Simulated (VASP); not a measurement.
# ZnS (F-43m) in VASP: further runs

The runs below take ZnS through single point, with PBE.

Everything below comes from runs of VASP 6.6.1. Logs are shortened: lines on timing, memory, paths and dates and some standing lists are left out, and cuts for length are marked.

### Step 1. The cell of the first run

Symmetry: F-43m, No. 216, cubic system. The conventional cell has a = 5.444 Å, b = 5.444 Å, c = 5.444 Å, α = 90.00°, β = 90.00°, γ = 90.00°. Zn (site symmetry -43m) has 4 S at 2.36 Å within 3.1 Å. S (site symmetry -43m) has 4 Zn at 2.36 Å within 3.1 Å.

### Step 2. Single point, PBE

INCAR reads:

```
PREC = Accurate ; ENCUT = 500
EDIFF = 1E-6 ; ISMEAR = 0
SIGMA = 0.02 ; LREAL = False
LASPH = True ; NELM = 120
ALGO = Normal ; ISIF = 2
LWAVE = False ; LCHARG = False
GGA = PE ; NBANDS = 16
GGA_COMPAT = False
```

KPOINTS reads:

```
Automatic mesh
0
Gamma
  8 8 8
```

POSCAR reads:

```
ZnS
1.0
    0.0000000000      2.7217879666      2.7217879666
    2.7217879666      0.0000000000      2.7217879666
    2.7217879666      2.7217879666      0.0000000000
Zn S
1 1
Direct
    0.0000000000      0.0000000000      0.0000000000
    0.7500000000      0.7500000000      0.7500000000
```

Potentials or basis: VASP PAW PBE potentials, release 64 (Zn, S).

The run is started by

```
cat potpaw_PBE.64/Zn/POTCAR potpaw_PBE.64/S/POTCAR > POTCAR
mpirun -np 1 vasp_std > vasp.out
```

OUTCAR:

```text
PREC = Accurate
   ENCUT = 500
   EDIFF = 1E-6
   ISMEAR = 0
   LREAL = False
   LASPH = True
   NELM = 120
   ISIF = 2
   GGA = PE

 ion  position               nearest neighbor table
   1  0.000  0.000  0.000-   2 2.36   2 2.36   2 2.36   2 2.36
   2  0.750  0.750  0.750-   1 2.36   1 2.36   1 2.36   1 2.36

  LATTYP: Found a face centered cubic cell.
 ALAT       =     5.4435759332

  Lattice vectors:

 A1 = (   0.0000000000,   2.7217879666,   2.7217879666)
 A2 = (   2.7217879666,   0.0000000000,   2.7217879666)
 A3 = (   2.7217879666,   2.7217879666,   0.0000000000)

Analysis of symmetry for initial positions (statically):
=====================================================================
 Subroutine PRICEL returns:
 Original cell was already a primitive cell.

 Routine SETGRP: Setting up the symmetry group for a
 face centered cubic supercell.

 Subroutine GETGRP returns: Found 24 space group operations
 (whereof 24 operations were pure point group operations)
 out of a pool of 48 trial point group operations.

The static configuration has the point symmetry T_d .

Analysis of symmetry for dynamics (positions and initial velocities):
=====================================================================
 Subroutine PRICEL returns:
 Original cell was already a primitive cell.

 Routine SETGRP: Setting up the symmetry group for a
 face centered cubic supercell.

 Subroutine GETGRP returns: Found 24 space group operations
 (whereof 24 operations were pure point group operations)
 out of a pool of 48 trial point group operations.

The dynamic configuration has the point symmetry T_d .

 Subroutine INISYM returns: Found 24 space group operations
 (whereof 24 operations are pure point group operations),
 and found     1 'primitive' translations

----------------------------------------------------------------------------------------

                                     Primitive cell

  volume of cell :      40.3267

  direct lattice vectors                    reciprocal lattice vectors
     0.000000000  2.721787967  2.721787967    -0.183702774  0.183702774  0.183702774
     2.721787967  0.000000000  2.721787967     0.183702774 -0.183702774  0.183702774
     2.721787967  2.721787967  0.000000000     0.183702774  0.183702774 -0.183702774

  length of vectors
     3.849189456  3.849189456  3.849189456     0.318182538  0.318182538  0.318182538

  position of ions in fractional coordinates (direct lattice)
     0.000000000  0.000000000  0.000000000
     0.750000000  0.750000000  0.750000000

  ion indices of the primitive-cell ions
   primitive index   ion index
                 1           1
                 2           2

----------------------------------------------------------------------------------------

 KPOINTS: Automatic mesh

Automatic generation of k-mesh.
 Grid dimensions read from file:
 generate k-points for:    8    8    8

 Generating k-lattice:

  Cartesian coordinates                     Fractional coordinates (reciprocal lattice)
    -0.022962847  0.022962847  0.022962847     0.125000000  0.000000000  0.000000000
     0.022962847 -0.022962847  0.022962847     0.000000000  0.125000000  0.000000000
     0.022962847  0.022962847 -0.022962847     0.000000000  0.000000000  0.125000000

  Length of vectors
     0.039772817  0.039772817  0.039772817

  Shift w.r.t. Gamma in fractional coordinates (k-lattice)
     0.000000000  0.000000000  0.000000000

 Subroutine IBZKPT returns following result:
 ===========================================

 Found     29 irreducible k-points:

 Following reciprocal coordinates:
            Coordinates               Weight
  0.000000  0.000000  0.000000      1.000000
  0.125000  0.000000  0.000000      8.000000
  0.250000  0.000000  0.000000      8.000000
  0.375000  0.000000  0.000000      8.000000
  0.500000  0.000000  0.000000      4.000000
  0.125000  0.125000  0.000000      6.000000
[... 16 lines left out ...]
  0.500000  0.250000  0.125000     48.000000
 -0.375000  0.250000  0.125000     24.000000
 [... further k-points ...]
   k-points           NKPTS =     29   k-points in BZ     NKDIM =     29   number of bands    NBANDS=     16
   number of dos      NEDOS =    301   number of ions     NIONS =      2
   total plane-waves  NPLWV =  21952
   dimension x,y,z NGX =    28 NGY =   28 NGZ =   28
   dimension x,y,z NGXF=    56 NGYF=   56 NGZF=   56
   ions per type =               1   1
   NGX,Y,Z   is equivalent  to a cutoff of  12.09, 12.09, 12.09 a.u.
   NGXF,Y,Z  is equivalent  to a cutoff of  24.19, 24.19, 24.19 a.u.
 SYSTEM =  unknown system
   PREC   = accura    normal or accurate (medium, high low for compatibility)
   ISTART =      0    job   : 0-new  1-cont  2-samecut
   ICHARG =      2    charge: 1-file 2-atom 10-const
   ISPIN  =      1    spin polarized calculation?
   LNONCOLLINEAR =      F non collinear calculations
   LSORBIT =      F    spin-orbit coupling
   LASPH  =      T    aspherical Exc in radial PAW
   ENCUT  =  500.0 eV  36.75 Ry    6.06 a.u.   7.02  7.02  7.02*2*pi/ulx,y,z
   NELM   =    120;   NELMIN=  2; NELMDL= -5     # of ELM steps
   EDIFF  = 0.1E-05   stopping-criterion for ELM
   LREAL  =      F    real-space projection
   EDIFFG = 0.1E-04   stopping-criterion for IOM
   NSW    =      0    number of steps for IOM
   IBRION =     -1    ionic relax: 0-MD 1-quasi-New 2-CG
   NFREE  =      0    steps in history (QN), initial steepest desc. (CG)
   ISIF   =      2    stress and relaxation
   ISYM   =      2    0-nonsym 1-usesym 2-fastsym
   POTIM  = 0.5000    time-step for ionic-motion
   TEBEG  =    0.0;   TEEND  =   0.0 temperature during run
   PSTRESS=    0.0 pullay stress
   NELECT =      18.0000    total number of electrons
   NUPDOWN=      -1.0000    fix difference up-down
   EMIN   =  10.00;   EMAX   =-10.00  energy-range for DOS
   EFERMI =   0.00;   METHOD = LEGACY
   ISMEAR =     0;   SIGMA  =   0.02  broadening in eV -4-tet -1-fermi 0-gaus
   EFERMI_NEDOS =   21; number of points for ismear=-14 and -15
   IALGO  =     38    algorithm
   IMIX   =      4    mixing-type and parameters
     AMIX     =   0.40;   BMIX     =  1.00
     AMIX_MAG =   1.60;   BMIX_MAG =  1.00
  volume/ion in A,a.u.               =      20.16       136.07
  Fermi-wavevector in a.u.,A,eV,Ry     =   1.251127  2.364287 21.297453  1.565319
  Thomas-Fermi vector in A             =   2.385089
   LORBIT       =      0    0 simple, 1 ext, 2 COOP (PROOUT), +10 PAW based schemes
   GGA     = PE    functional components
   LHFCALC =     F    Hartree Fock is set to
   AEXX    =    0.0000 exact exchange contribution
   IVDW    =     0    specifies the selected vdW correction
   LEPSILON=     F    determine dielectric tensor
   LRPA    =     F    only Hartree local field effects (RPA)
 non-spin polarized calculation
 Gauss-broadening in eV      SIGMA  =   0.02
  energy-cutoff  :      500.00
  volume of cell :       40.33
 maximum number of plane-waves:      1036
   NGX = 13   NGY = 13   NGZ = 13

 number of electron      17.9999988 magnetization

 Free energy of the ion-electron system (eV)
  ---------------------------------------------------
  ext. energy  EPLUGINS =         0.00000000
  ---------------------------------------------------
  free energy    TOTEN  =        -6.85211788 eV

  energy without entropy =       -6.85211788  energy(sigma->0) =       -6.85211788

 E-fermi :   2.0295     XC(G=0):  -9.5276

 val. band max:        1.9057611886   @ k =   0.0000   0.0000   0.0000
 cond. band min:       3.9240198944   @ k =   0.0000   0.0000   0.0000
 fundamental gap:      2.0182587059
 Fermi energy:         2.0294650755

 k-point     1 :       0.0000    0.0000    0.0000
  band No.  band energies     occupation
      1     -11.0845      2.00000
      2      -4.3494      2.00000
      3      -4.3494      2.00000
      4      -4.3494      2.00000
      5      -3.8769      2.00000
      6      -3.8769      2.00000
[... 8 lines left out ...]
     15      13.6424      0.00000
     16      13.6533      0.00000

 k-point     2 :       0.1250    0.0000    0.0000
  band No.  band energies     occupation
      1     -10.9722      2.00000
      2      -4.3464      2.00000
      3      -4.3294      2.00000
      4      -4.3294      2.00000
      5      -3.8785      2.00000
      6      -3.8785      2.00000
[... 8 lines left out ...]
     15      13.0596      0.00000
     16      14.4476      0.00000

 k-point     3 :       0.2500    0.0000    0.0000
  band No.  band energies     occupation
      1     -10.6796      2.00000
      2      -4.2951      2.00000
      3      -4.2854      2.00000
      4      -4.2854      2.00000
      5      -3.8754      2.00000
      6      -3.8754      2.00000
[... 8 lines left out ...]
     15      12.8603      0.00000
     16      14.0504      0.00000

 k-point     4 :       0.3750    0.0000    0.0000
  band No.  band energies     occupation
      1     -10.3486      2.00000
      2      -4.2506      2.00000
      3      -4.2506      2.00000
      4      -4.0779      2.00000
      5      -3.8595      2.00000
      6      -3.8595      2.00000
[... 8 lines left out ...]
     15      13.9428      0.00000
     16      13.9428      0.00000
[... 324 lines left out ...]
 k-point    22 :       0.3750    0.2500    0.1250
  band No.  band energies     occupation
      1     -10.4506      2.00000
      2      -4.3186      2.00000
      3      -4.2224      2.00000
      4      -4.1951      2.00000
      5      -3.8973      2.00000
      6      -3.8409      2.00000
[... 8 lines left out ...]
     15      14.6307      0.00000
     16      16.8512      0.00000

 k-point    23 :       0.5000    0.2500    0.1250
  band No.  band energies     occupation
      1     -10.1744      2.00000
      2      -4.2390      2.00000
      3      -4.1925      2.00000
      4      -4.0492      2.00000
      5      -3.8593      2.00000
      6      -3.8046      2.00000
[... 8 lines left out ...]
     15      15.5571      0.00000
     16      16.1401      0.00000

 k-point    24 :      -0.3750    0.2500    0.1250
  band No.  band energies     occupation
      1     -10.0511      2.00000
      2      -4.2253      2.00000
      3      -4.1727      2.00000
      4      -3.9244      2.00000
      5      -3.8646      2.00000
      6      -3.6183      2.00000
[... 8 lines left out ...]
     15      15.2862      0.00000
     16      16.0650      0.00000

 [... further k-points ...]

------------------------ aborting loop because EDIFF is reached ----------------------------------------

  FORCE on cell =-STRESS in cart. coord.  units (eV):
  Direction    XX          YY          ZZ          XY          YZ          ZX
  --------------------------------------------------------------------------------------
  -------------------------------------------------------------------------------------
  Total        0.0354719      0.0354719      0.0354719     -0.0000000     -0.0000000      0.0000000
  in kB        1.4092964      1.4092964      1.4092964     -0.0000000     -0.0000000      0.0000000
  external PRESSURE =       1.4092964 kB  Pullay stress =       0.0000000 kB

 VOLUME and BASIS-vectors are now :
 -----------------------------------------------------------------------------
  energy-cutoff  :      500.00
  volume of cell :       40.33
      direct lattice vectors                 reciprocal lattice vectors
     0.000000000  2.721787967  2.721787967    -0.183702774  0.183702774  0.183702774
     2.721787967  0.000000000  2.721787967     0.183702774 -0.183702774  0.183702774
     2.721787967  2.721787967  0.000000000     0.183702774  0.183702774 -0.183702774

 POSITION                                       TOTAL-FORCE (eV/Angst)
 -----------------------------------------------------------------------------------
      0.00000      0.00000      0.00000        -0.000000     -0.000000     -0.000000
      4.08268      4.08268      4.08268         0.000000      0.000000      0.000000
 -----------------------------------------------------------------------------------
    total drift:                               -0.000000     -0.000000     -0.000000

  FREE ENERGIE OF THE ION-ELECTRON SYSTEM (eV)
  ---------------------------------------------------
  free  energy   TOTEN  =        -6.8521178813 eV

  energy  without entropy=       -6.8521178813  energy(sigma->0) =       -6.85211788
```

It took 16 s on 1 thread of Intel Xeon 8481C, shared host; peak memory 0.16 GiB.

What came out:

* Free energy: -6.8521 eV
* Pressure: 0.1 GPa
* Band gap on the k mesh: 2.02 eV

Levels at points of the mesh, in eV from the valence-band top:
```
           k point  band 7  band 8  band 9  band 10  band 11  band 12
(0.00, 0.00, 0.00)    0.00    0.00    0.00     2.02     6.41     6.41
(0.50, 0.00, 0.00)   -5.15   -0.83   -0.83     3.27     6.94     6.94
(0.50, 0.50, 0.00)   -4.47   -2.14   -2.14     3.46     4.07    10.83
```

### Step 3. Single point, PBE

INCAR reads:

```
SYSTEM = ZnS
  PREC = Accurate
  ENCUT = 500
  EDIFF = 1E-6
  ISMEAR = 0
  SIGMA = 0.02
  LREAL = .False.
  LASPH = .True.
  NELM = 120
  ALGO = Normal
  ISIF = 2
  LWAVE = .False.
  LCHARG = .False.
  GGA = PE
  NBANDS = 16
  GGA_COMPAT = .False.
```

KPOINTS reads:

```
regular mesh
0
Gamma
  10 10 10
  0 0 0
```

POSCAR is that of step 2.

Potentials or basis: VASP PAW PBE potentials, release 64 (Zn, S).

The run is started by

```
cat potpaw_PBE.64/Zn/POTCAR potpaw_PBE.64/S/POTCAR > POTCAR
mpirun -np 1 vasp_std > vasp.out
```

OUTCAR:

```text
SYSTEM = ZnS
   PREC = Accurate
   ENCUT = 500
   EDIFF = 1E-6
   ISMEAR = 0
   LREAL = .False.
   LASPH = .True.
   NELM = 120
   ISIF = 2
   GGA = PE

 ion  position               nearest neighbor table
   1  0.000  0.000  0.000-   2 2.36   2 2.36   2 2.36   2 2.36
   2  0.750  0.750  0.750-   1 2.36   1 2.36   1 2.36   1 2.36

  LATTYP: Found a face centered cubic cell.
 ALAT       =     5.4435759332

  Lattice vectors:

 A1 = (   0.0000000000,   2.7217879666,   2.7217879666)
[... 641 lines left out ...]

------------------------ aborting loop because EDIFF is reached ----------------------------------------

  FORCE on cell =-STRESS in cart. coord.  units (eV):
  Direction    XX          YY          ZZ          XY          YZ          ZX
  --------------------------------------------------------------------------------------
  -------------------------------------------------------------------------------------
  Total        0.0350007      0.0350007      0.0350007     -0.0000000      0.0000000      0.0000000
  in kB        1.3905768      1.3905768      1.3905768     -0.0000000      0.0000000      0.0000000
  external PRESSURE =       1.3905768 kB  Pullay stress =       0.0000000 kB

 VOLUME and BASIS-vectors are now :
 -----------------------------------------------------------------------------
  energy-cutoff  :      500.00
  volume of cell :       40.33
      direct lattice vectors                 reciprocal lattice vectors
     0.000000000  2.721787967  2.721787967    -0.183702774  0.183702774  0.183702774
     2.721787967  0.000000000  2.721787967     0.183702774 -0.183702774  0.183702774
     2.721787967  2.721787967  0.000000000     0.183702774  0.183702774 -0.183702774

 POSITION                                       TOTAL-FORCE (eV/Angst)
 -----------------------------------------------------------------------------------
      0.00000      0.00000      0.00000         0.000000      0.000000      0.000000
      4.08268      4.08268      4.08268        -0.000000     -0.000000     -0.000000
 -----------------------------------------------------------------------------------
    total drift:                               -0.000000     -0.000000     -0.000000

  FREE ENERGIE OF THE ION-ELECTRON SYSTEM (eV)
  ---------------------------------------------------
  free  energy   TOTEN  =        -6.8523512562 eV

  energy  without entropy=       -6.8523512562  energy(sigma->0) =       -6.85235126
```

Wall time 20 s (1 thread of Intel Xeon 8481C, shared host); peak memory 0.17 GiB.

What came out:

- Free energy: -6.8524 eV
- Pressure: 0.1 GPa
- Band gap on the k mesh: 2.02 eV
